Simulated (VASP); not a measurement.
# AlAs in VASP: further runs

The runs below take AlAs through single point, with PBE+D3(BJ).

Everything below comes from runs of VASP 6.6.1. Logs are shortened: lines on timing, memory, paths and dates and some standing lists are left out, and cuts for length are marked.

**1. The cell of the first run**

The cell holds a slab with vacuum, 4 atoms: a = 4.038 Å, b = 4.038 Å, c = 18.417 Å, α = 90.00°, β = 90.00°, γ = 120.00°.

**2. Single point, PBE+D3(BJ)**

INCAR reads:

```
PREC = Accurate
ENCUT = 400
EDIFF = 1E-6
ISMEAR = 0
SIGMA = 0.05
LREAL = F
LASPH = T
NELM = 120
ALGO = Normal
ISIF = 2
LWAVE = F
LCHARG = T
LDIPOL = T
IDIPOL = 3
DIPOL = 0.5 0.5 0.358
GGA = PE
IVDW = 12
LELF = T
LVHAR = T
LVACPOTAV = T
NBANDS = 16
GGA_COMPAT = F
NELMDL = -8
```

KPOINTS reads:

```
regular mesh
0
Gamma
  9 9 1
```

POSCAR reads:

```
AlAs
1.0
    4.0381638196      0.0000000000      0.0000000000
   -2.0190819098      3.4971524524      0.0000000000
    0.0000000000      0.0000000000     18.4172774201
Al As
2 2
Direct
    0.3333333333      0.6666666667      0.2692384220
    0.6666666667      0.3333333333      0.4716917285
    0.6666666667      0.3333333333      0.2443357885
    0.3333333333      0.6666666667      0.4467890950
```

Potentials or basis: VASP PAW PBE potentials, release 64 (Al, As).

On the command line:

```
cat potpaw_PBE.64/Al/POTCAR potpaw_PBE.64/As/POTCAR > POTCAR
mpirun -np 1 vasp_std > vasp.out
```

OUTCAR:

```text
PREC = Accurate
   ENCUT = 400
   EDIFF = 1E-6
   ISMEAR = 0
   LREAL = F
   LASPH = T
   NELM = 120
   ISIF = 2
   GGA = PE
   IVDW = 12
   NELMDL = -8
 IVDW          = 12

 ion  position               nearest neighbor table
   1  0.333  0.667  0.269-   3 2.38   3 2.38   3 2.38
   2  0.667  0.333  0.472-   4 2.38   4 2.38   4 2.38
   3  0.667  0.333  0.244-   1 2.38   1 2.38   1 2.38
   4  0.333  0.667  0.447-   2 2.38   2 2.38   2 2.38

  LATTYP: Found a hexagonal cell.
 ALAT       =     4.0381638196
 C/A-ratio  =     4.5608049210

  Lattice vectors:

 A1 = (   4.0381638196,   0.0000000000,   0.0000000000)
 A2 = (  -2.0190819098,   3.4971524524,   0.0000000000)
 A3 = (   0.0000000000,   0.0000000000,  18.4172774201)

Analysis of symmetry for initial positions (statically):
=====================================================================
 Subroutine PRICEL returns:
 Original cell was already a primitive cell.

 Routine SETGRP: Setting up the symmetry group for a
 hexagonal supercell.

 Subroutine GETGRP returns: Found  6 space group operations
 (whereof  6 operations were pure point group operations)
 out of a pool of 24 trial point group operations.

The static configuration has the point symmetry C_3v.

Analysis of symmetry for dynamics (positions and initial velocities):
=====================================================================
 Subroutine PRICEL returns:
 Original cell was already a primitive cell.

 Routine SETGRP: Setting up the symmetry group for a
 hexagonal supercell.

 Subroutine GETGRP returns: Found  6 space group operations
 (whereof  6 operations were pure point group operations)
 out of a pool of 24 trial point group operations.

The dynamic configuration has the point symmetry C_3v.

 Subroutine INISYM returns: Found  6 space group operations
 (whereof  6 operations are pure point group operations),
 and found     1 'primitive' translations

----------------------------------------------------------------------------------------

                                     Primitive cell

  volume of cell :     260.0902

  direct lattice vectors                    reciprocal lattice vectors
     4.038163820  0.000000000  0.000000000     0.247637304  0.142973464  0.000000000
    -2.019081910  3.497152452  0.000000000     0.000000000  0.285946928  0.000000000
     0.000000000  0.000000000 18.417277420     0.000000000  0.000000000  0.054296842

  length of vectors
     4.038163820  4.038163820 18.417277420     0.285946928  0.285946928  0.054296842

[... 77 lines left out ...]
   ISIF   =      2    stress and relaxation
   ISYM   =      2    0-nonsym 1-usesym 2-fastsym
   POTIM  = 0.5000    time-step for ionic-motion
   TEBEG  =    0.0;   TEEND  =   0.0 temperature during run
   PSTRESS=    0.0 pullay stress
   NELECT =      16.0000    total number of electrons
   NUPDOWN=      -1.0000    fix difference up-down
   EMIN   =  10.00;   EMAX   =-10.00  energy-range for DOS
   EFERMI =   0.00;   METHOD = LEGACY
   ISMEAR =     0;   SIGMA  =   0.05  broadening in eV -4-tet -1-fermi 0-gaus
   EFERMI_NEDOS =   21; number of points for ismear=-14 and -15
   IALGO  =     38    algorithm
   IMIX   =      4    mixing-type and parameters
     AMIX     =   0.40;   BMIX     =  1.00
     AMIX_MAG =   1.60;   BMIX_MAG =  1.00
  volume/ion in A,a.u.               =      65.02       438.79
  Fermi-wavevector in a.u.,A,eV,Ry     =   0.646259  1.221253  5.682489  0.417651
  Thomas-Fermi vector in A             =   1.714184
   LORBIT       =      0    0 simple, 1 ext, 2 COOP (PROOUT), +10 PAW based schemes
   GGA     = PE    functional components
   LHFCALC =     F    Hartree Fock is set to
   AEXX    =    0.0000 exact exchange contribution
   IVDW    =    12    specifies the selected vdW correction
   LEPSILON=     F    determine dielectric tensor
   LRPA    =     F    only Hartree local field effects (RPA)
 non-spin polarized calculation
 Gauss-broadening in eV      SIGMA  =   0.05
  energy-cutoff  :      400.00
  volume of cell :      260.09
 maximum number of plane-waves:      4789
 NGX is ok and might be reduce to    28
   NGX = 13   NGY = 13   NGZ = 61

 number of electron      15.9999999 magnetization

 dipolmoment           0.000000      0.000000     -0.155591 electrons x Angstroem

 Free energy of the ion-electron system (eV)
  ---------------------------------------------------
  ext. energy  EPLUGINS =         0.00000000
  ---------------------------------------------------
  free energy    TOTEN  =       -16.92831677 eV

  energy without entropy =      -16.92831677  energy(sigma->0) =      -16.92831677

 E-fermi :  -1.4775     XC(G=0):  -4.0019

 val. band max:       -1.7307700598   @ k =   0.3333   0.2222   0.0000
 cond. band min:      -0.7358717080   @ k =   0.4444   0.0000   0.0000
 fundamental gap:      0.9948983518
 Fermi energy:        -1.4775494955

 k-point     1 :       0.0000    0.0000    0.0000
  band No.  band energies     occupation
      1     -13.6194      2.00000
      2     -12.3813      2.00000
      3      -5.2948      2.00000
      4      -3.2455      2.00000
      5      -3.2455      2.00000
      6      -3.1373      2.00000
[... 205 lines left out ...]
      3      -7.6108      2.00000
      4      -6.5047      2.00000
      5      -5.9331      2.00000
      6      -4.7202      2.00000
[... 8 lines left out ...]
     15       4.8240      0.00000
     16       4.9628      0.00000

------------------------ aborting loop because EDIFF is reached ----------------------------------------

 Edisp (eV)   -0.77500

 E8    (eV) :    -0.3509

  FORCE on cell =-STRESS in cart. coord.  units (eV):
  Direction    XX          YY          ZZ          XY          YZ          ZX
  --------------------------------------------------------------------------------------
  -------------------------------------------------------------------------------------
  Total       0.46370     0.46370    -1.24471    -0.00000     0.00000    -0.00000
  in kB       2.85644     2.85644    -7.66755    -0.00000     0.00000    -0.00000
  external pressure =       -0.65 kB  Pullay stress =        0.00 kB

 VOLUME and BASIS-vectors are now :
 -----------------------------------------------------------------------------
  energy-cutoff  :      400.00
  volume of cell :      260.09
      direct lattice vectors                 reciprocal lattice vectors
     4.038163820  0.000000000  0.000000000     0.247637304  0.142973464  0.000000000
    -2.019081910  3.497152452  0.000000000     0.000000000  0.285946928  0.000000000
     0.000000000  0.000000000 18.417277420     0.000000000  0.000000000  0.054296842

 POSITION                                       TOTAL-FORCE (eV/Angst)
 -----------------------------------------------------------------------------------
     -0.00000      2.33143      4.95864        -0.000000     -0.000000      0.410295
      2.01908      1.16572      8.68728         0.000000     -0.000000     -0.186653
      2.01908      1.16572      4.50000         0.000000      0.000000     -0.052584
     -0.00000      2.33143      8.22864         0.000000     -0.000000     -0.171058
 -----------------------------------------------------------------------------------
    total drift:                               -0.000000     -0.000000     -0.000174

  FREE ENERGIE OF THE ION-ELECTRON SYSTEM (eV)
  ---------------------------------------------------
  free  energy   TOTEN  =       -17.7033118383 eV

  energy  without entropy=      -17.7033118383  energy(sigma->0) =      -17.70331184

 vacuum level on the upper side and lower side of the slab         2.134         4.127
```

It took 68 s on 1 thread of Intel Xeon 8481C, shared host; peak memory 0.3 GiB.

What came out:

| Property | Result |
| --- | --- |
| Free energy | -17.7033 eV |
| Largest force | 0.410 eV/Å |
| Band gap on the k mesh | 0.99 eV (least direct gap 1.10 eV) |
| Dispersion energy per atom | -0.194 eV |

Forces in eV/Å, atoms in the order of the input:
```
Al   0.000  0.000  0.410
Al   0.000  0.000 -0.187
As   0.000  0.000 -0.053
As   0.000  0.000 -0.171
```

**3. Single point, PBE+D3(BJ) (layers slid over each other)**

INCAR reads:

```
SYSTEM = AlAs
ALGO = Normal
DIPOL = 0.5 0.5 0.365
EDIFF = 1E-6
ENCUT = 400
GGA = PE
GGA_COMPAT = .FALSE.
IDIPOL = 3
ISIF = 2
ISMEAR = 0
IVDW = 12
LASPH = .TRUE.
LCHARG = .FALSE.
LDIPOL = .TRUE.
LREAL = .FALSE.
LWAVE = .FALSE.
NBANDS = 16
NELM = 120
NELMDL = -8
PREC = Accurate
SIGMA = 0.05
```

KPOINTS reads:

```
k-points
0
G
  9 9 1
  0 0 0
```

POSCAR reads:

```
AlAs
1.0
    4.0381638196      0.0000000000      0.0000000000
   -2.0190819098      3.4971524524      0.0000000000
    0.0000000000      0.0000000000     18.4172774201
Al As
2 2
Direct
    0.3333333333      0.6666666667      0.2692384220
    1.3333333333     -0.3333333333      0.4863518758
    0.6666666667      0.3333333333      0.2443357885
    1.0000000000      0.0000000000      0.4614492423
```

Potentials or basis: VASP PAW PBE potentials, release 64 (Al, As).

On the command line:

```
cat potpaw_PBE.64/Al/POTCAR potpaw_PBE.64/As/POTCAR > POTCAR
mpirun -np 1 vasp_std > vasp.out
```

OUTCAR:

```text
SYSTEM = AlAs
   EDIFF = 1E-6
   ENCUT = 400
   GGA = PE
   ISIF = 2
   ISMEAR = 0
   IVDW = 12
   LASPH = .TRUE.
   LREAL = .FALSE.
   NELM = 120
   NELMDL = -8
   PREC = Accurate
 IVDW          = 12

 ion  position               nearest neighbor table
   1  0.333  0.667  0.269-   3 2.38   3 2.38   3 2.38
   2  0.333  0.667  0.486-   4 2.38   4 2.38   4 2.38
   3  0.667  0.333  0.244-   1 2.38   1 2.38   1 2.38
   4  0.000  0.000  0.461-   2 2.38   2 2.38   2 2.38

  LATTYP: Found a hexagonal cell.
 ALAT       =     4.0381638196
 C/A-ratio  =     4.5608049210

  Lattice vectors:

 A1 = (   4.0381638196,   0.0000000000,   0.0000000000)
 A2 = (  -2.0190819098,   3.4971524524,   0.0000000000)
 A3 = (   0.0000000000,   0.0000000000,  18.4172774201)

Analysis of symmetry for initial positions (statically):
=====================================================================
 Subroutine PRICEL returns:
 Original cell was already a primitive cell.

 Routine SETGRP: Setting up the symmetry group for a
 hexagonal supercell.

 Subroutine GETGRP returns: Found  6 space group operations
 (whereof  6 operations were pure point group operations)
 out of a pool of 24 trial point group operations.

The static configuration has the point symmetry C_3v.

Analysis of symmetry for dynamics (positions and initial velocities):
=====================================================================
 Subroutine PRICEL returns:
 Original cell was already a primitive cell.

 Routine SETGRP: Setting up the symmetry group for a
 hexagonal supercell.

 Subroutine GETGRP returns: Found  6 space group operations
 (whereof  6 operations were pure point group operations)
 out of a pool of 24 trial point group operations.

The dynamic configuration has the point symmetry C_3v.

 Subroutine INISYM returns: Found  6 space group operations
 (whereof  6 operations are pure point group operations),
 and found     1 'primitive' translations

----------------------------------------------------------------------------------------

                                     Primitive cell

  volume of cell :     260.0902

  direct lattice vectors                    reciprocal lattice vectors
     4.038163820  0.000000000  0.000000000     0.247637304  0.142973464  0.000000000
    -2.019081910  3.497152452  0.000000000     0.000000000  0.285946928  0.000000000
     0.000000000  0.000000000 18.417277420     0.000000000  0.000000000  0.054296842

  length of vectors
     4.038163820  4.038163820 18.417277420     0.285946928  0.285946928  0.054296842

  position of ions in fractional coordinates (direct lattice)
     0.333333333  0.666666667  0.269238422
     0.333333333  0.666666667  0.486351876
     0.666666667  0.333333333  0.244335789
     0.000000000  0.000000000  0.461449242

  ion indices of the primitive-cell ions
   primitive index   ion index
                 1           1
                 2           2
                 3           3
                 4           4

[... 31 lines left out ...]
  0.333333  0.000000  0.000000      6.000000
  0.444444  0.000000  0.000000      6.000000
  0.111111  0.111111  0.000000      6.000000
  0.222222  0.111111  0.000000     12.000000
  0.333333  0.111111  0.000000     12.000000
  0.444444  0.111111  0.000000      6.000000
  0.222222  0.222222  0.000000      6.000000
  0.333333  0.222222  0.000000     12.000000
  0.333333  0.333333  0.000000      2.000000
   k-points           NKPTS =     12   k-points in BZ     NKDIM =     12   number of bands    NBANDS=     16
   number of dos      NEDOS =    301   number of ions     NIONS =      4
   total plane-waves  NPLWV =  94080
   dimension x,y,z NGX =    28 NGY =   28 NGZ =  120
   dimension x,y,z NGXF=    56 NGYF=   56 NGZF=  240
   ions per type =               2   2
   NGX,Y,Z   is equivalent  to a cutoff of  11.53, 11.53, 10.83 a.u.
   NGXF,Y,Z  is equivalent  to a cutoff of  23.05, 23.05, 21.66 a.u.
 SYSTEM =  AlAs
   PREC   = accura    normal or accurate (medium, high low for compatibility)
   ISTART =      0    job   : 0-new  1-cont  2-samecut
   ICHARG =      2    charge: 1-file 2-atom 10-const
   ISPIN  =      1    spin polarized calculation?
   LNONCOLLINEAR =      F non collinear calculations
   LSORBIT =      F    spin-orbit coupling
   LASPH  =      T    aspherical Exc in radial PAW
   ENCUT  =  400.0 eV  29.40 Ry    5.42 a.u.   6.59  6.59 30.03*2*pi/ulx,y,z
   NELM   =    120;   NELMIN=  2; NELMDL= -8     # of ELM steps
   EDIFF  = 0.1E-05   stopping-criterion for ELM
   LREAL  =      F    real-space projection
   EDIFFG = 0.1E-04   stopping-criterion for IOM
   NSW    =      0    number of steps for IOM
   IBRION =     -1    ionic relax: 0-MD 1-quasi-New 2-CG
   NFREE  =      0    steps in history (QN), initial steepest desc. (CG)
   ISIF   =      2    stress and relaxation
   ISYM   =      2    0-nonsym 1-usesym 2-fastsym
   POTIM  = 0.5000    time-step for ionic-motion
   TEBEG  =    0.0;   TEEND  =   0.0 temperature during run
   PSTRESS=    0.0 pullay stress
   NELECT =      16.0000    total number of electrons
   NUPDOWN=      -1.0000    fix difference up-down
   EMIN   =  10.00;   EMAX   =-10.00  energy-range for DOS
   EFERMI =   0.00;   METHOD = LEGACY
   ISMEAR =     0;   SIGMA  =   0.05  broadening in eV -4-tet -1-fermi 0-gaus
   EFERMI_NEDOS =   21; number of points for ismear=-14 and -15
   IALGO  =     38    algorithm
   IMIX   =      4    mixing-type and parameters
     AMIX     =   0.40;   BMIX     =  1.00
     AMIX_MAG =   1.60;   BMIX_MAG =  1.00
  volume/ion in A,a.u.               =      65.02       438.79
  Fermi-wavevector in a.u.,A,eV,Ry     =   0.646259  1.221253  5.682489  0.417651
  Thomas-Fermi vector in A             =   1.714184
   LORBIT       =      0    0 simple, 1 ext, 2 COOP (PROOUT), +10 PAW based schemes
   GGA     = PE    functional components
   LHFCALC =     F    Hartree Fock is set to
   AEXX    =    0.0000 exact exchange contribution
   IVDW    =    12    specifies the selected vdW correction
   LEPSILON=     F    determine dielectric tensor
   LRPA    =     F    only Hartree local field effects (RPA)
 non-spin polarized calculation
 Gauss-broadening in eV      SIGMA  =   0.05
  energy-cutoff  :      400.00
  volume of cell :      260.09
 maximum number of plane-waves:      4789
 NGX is ok and might be reduce to    28
   NGX = 13   NGY = 13   NGZ = 61

 number of electron      15.9999999 magnetization

 dipolmoment           0.000000      0.000000     -0.117988 electrons x Angstroem

 Free energy of the ion-electron system (eV)
  ---------------------------------------------------
  ext. energy  EPLUGINS =         0.00000000
  ---------------------------------------------------
  free energy    TOTEN  =       -16.78789537 eV

  energy without entropy =      -16.78789537  energy(sigma->0) =      -16.78789537

 E-fermi :  -1.5172     XC(G=0):  -4.0559

 val. band max:       -1.7544298365   @ k =   0.3333   0.3333   0.0000
 cond. band min:      -0.7646950378   @ k =   0.3333   0.3333   0.0000
 fundamental gap:      0.9897347987
 Fermi energy:        -1.5172421774

 k-point     1 :       0.0000    0.0000    0.0000
  band No.  band energies     occupation
      1     -13.3652      2.00000
      2     -12.5972      2.00000
      3      -4.8986      2.00000
      4      -3.4525      2.00000
      5      -3.0042      2.00000
      6      -3.0042      2.00000
[... 205 lines left out ...]
      3      -7.4354      2.00000
      4      -6.6287      2.00000
      5      -5.6844      2.00000
      6      -4.9553      2.00000
[... 8 lines left out ...]
     15       4.8821      0.00000
     16       4.9880      0.00000

------------------------ aborting loop because EDIFF is reached ----------------------------------------

 vacuum level on the upper side and lower side of the slab       (xc-potential included)        -0.741         0.716

 Edisp (eV)   -0.74140

 E8    (eV) :    -0.3345

  FORCE on cell =-STRESS in cart. coord.  units (eV):
  Direction    XX          YY          ZZ          XY          YZ          ZX
  --------------------------------------------------------------------------------------
  -------------------------------------------------------------------------------------
  Total      -0.00014    -0.00014    -0.48674     0.00000     0.00000    -0.00000
  in kB      -0.00084    -0.00084    -2.99834     0.00000     0.00000    -0.00000
  external pressure =       -1.00 kB  Pullay stress =        0.00 kB

 VOLUME and BASIS-vectors are now :
 -----------------------------------------------------------------------------
  energy-cutoff  :      400.00
  volume of cell :      260.09
      direct lattice vectors                 reciprocal lattice vectors
     4.038163820  0.000000000  0.000000000     0.247637304  0.142973464  0.000000000
    -2.019081910  3.497152452  0.000000000     0.000000000  0.285946928  0.000000000
     0.000000000  0.000000000 18.417277420     0.000000000  0.000000000  0.054296842

 POSITION                                       TOTAL-FORCE (eV/Angst)
 -----------------------------------------------------------------------------------
     -0.00000      2.33143      4.95864         0.000000      0.000000      0.136490
     -0.00000      2.33143      8.95728         0.000000      0.000000     -0.005988
      2.01908      1.16572      4.50000         0.000000     -0.000000     -0.004339
      0.00000      0.00000      8.49864        -0.000000      0.000000     -0.126163
 -----------------------------------------------------------------------------------
    total drift:                               -0.000000     -0.000000      0.000265

  FREE ENERGIE OF THE ION-ELECTRON SYSTEM (eV)
  ---------------------------------------------------
  free  energy   TOTEN  =       -17.5292990209 eV

  energy  without entropy=      -17.5292990209  energy(sigma->0) =      -17.52929902

 vacuum level on the upper side and lower side of the slab         2.360         3.871
```

It took 42 s on 1 thread of Intel Xeon 8481C, shared host; peak memory 0.3 GiB.

Results:

```
Free energy                : -17.5293 eV
Largest force              : 0.136 eV/Å
Band gap on the k mesh     : 0.99 eV
Dispersion energy per atom : -0.185 eV
```

Forces on the atoms (eV/Å):
```
Al   0.000  0.000  0.136
Al   0.000  0.000 -0.006
As   0.000  0.000 -0.004
As   0.000  0.000 -0.126
```

Caveat: the cell differs from its parent crystal (layers slid over each other).
